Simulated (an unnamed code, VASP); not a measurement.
NaI in VASP and in the unnamed code

```xyz
2
Lattice="0.0000 3.5330 3.5330 3.5330 0.0000 3.5330 3.5330 3.5330 0.0000" Properties=species:S:1:pos:R:3 pbc="T T T"
Na    0.0000    0.0000    0.0000
I     1.7665    1.7665    1.7665
```

Change from the starting cell: volume scaled by 0.96, PAW files.

Alike in both runs: task electric field gradients; functional PBE; k mesh 10 × 10 × 10; occupations fermi-dirac, width 0.05 eV; no spin polarisation.

|  | VASP | unnamed code |
| --- | --- | --- |
| version | VASP 6.6.1 | unnamed code |
| potentials or method | VASP PAW PBE potentials, release 64 (Na_pv, I) | PAW with the unnamed code's default frozen-core files, scalar-relativistic |
| plane-wave cutoff (eV) | 520 | 420 |
| valence electrons in the cell | 14 | 26 |

|  | VASP | unnamed code | unnamed code less VASP |
| --- | --- | --- | --- |
| gap on the k mesh at the Fermi level (eV) | 3.84 | 3.84 | +0.003 |
| pressure (GPa) | 0.5 | 0.5 | -0.01 |

The functional is the same, so the differences come from potentials, cutoffs and numerics. VASP's potentials hold 14 valence electrons a cell and the unnamed code's 26, so a difference there can come from the potentials and not from the codes.

Neither program's run includes spin-orbit coupling.
